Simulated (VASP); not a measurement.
WSeS, 3 atoms in the cell. The cell holds a slab with vacuum, 3 atoms: a = 3.206 Å, b = 3.206 Å, c = 25.980 Å, α = 90.00°, β = 90.00°, γ = 120.00°. 

* Program: VASP 6.6.1
* Task: single point
* Functional: PBEsol
* Dispersion: D3(BJ)
* Potentials or basis: VASP PAW PBE potentials, release 64 (S, W_sv, Se)
* Cutoff: 400 eV
* k mesh: 12 × 12 × 1
* Occupations: gaussian, width 0.04 eV
* Spin: no spin polarisation
* Dipole correction: yes
* Further INCAR settings: ALGO = Normal; EDIFF = 1e-06; NBANDS = 20; NELMDL = -8

Potentials or basis: VASP PAW PBE potentials, release 64 (S, W_sv, Se).

Launch:

```bash
$ cat potpaw_PBE.64/S/POTCAR potpaw_PBE.64/W_sv/POTCAR potpaw_PBE.64/Se/POTCAR > POTCAR
$ mpirun -np 1 vasp_std > vasp.out
```

Hardware: 1 thread of Intel Xeon 8481C (shared host).

**Question.** How long does it take, and how much memory?

**Answer.** Wall time 100 s on 1 thread of Intel Xeon 8481C, with other jobs on the host, peak memory 0.34 GiB. Counts: scf iterations 27, k points 19.
